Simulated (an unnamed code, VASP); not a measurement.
**NaCu: VASP beside the unnamed code**

```
CELL_PARAMETERS angstrom
0.00000 2.57161 2.57161
2.57161 0.00000 2.57161
2.57161 2.57161 0.00000
ATOMIC_POSITIONS crystal
Na 0.00000 0.00000 0.00000
Cu 0.50000 0.50000 0.50000
```

Alike in both runs: task relaxation of cell and atoms; functional PBE; k mesh 6 × 6 × 6; occupations gaussian, width 0.1 eV; no spin polarisation.

```csv
,VASP,unnamed code
version,VASP 6.6.1,unnamed code
potentials or method,"VASP PAW PBE potentials, release 64 (Na_pv, Cu), cutoff 600 eV","scalar-relativistic, plane waves, PAW"
valence electrons in the cell,18,28
```

The unnamed code gave:

```
gap on the k mesh at the Fermi level, each at its own relaxed structure (eV) : none
relaxed volume (Å³/atom)                                                     : 25.25
relaxed cell length with the largest relative difference (Å)                 : 4.149
```

Which values does VASP return?

gap on the k mesh at the Fermi level, each at its own relaxed structure (eV): none; relaxed volume (Å³/atom): 24.77; relaxed cell length with the largest relative difference (Å): 4.123.

A gap of «none» marks a metal or a gap that the smearing closes. VASP's potentials hold 18 valence electrons a cell and the unnamed code's 28, so a difference there can come from the potentials and not from the codes.

Noted on VASP's run: the volume moved by over 15 %.

How long it took:

|  | VASP | unnamed code |
| --- | --- | --- |
| wall time | not given | 9.2 s |
| run on | 1 core | 1 thread |
| processor | Intel Xeon Platinum 8488C (Sapphire Rapids) | Arm Neoverse V1 |
| launch command | `mpirun -np 1 vasp_std > vasp.out` | `dft run input.yaml --threads 1 --pin off --max-ram 2560MiB --backend cpu --events-out ev --progress --plain --runs-dir out` |

Each run was timed once on a host shared with other jobs, which can slow it. The unnamed code's time covers its whole relaxation, of 8 steps. The unnamed code was a development build.
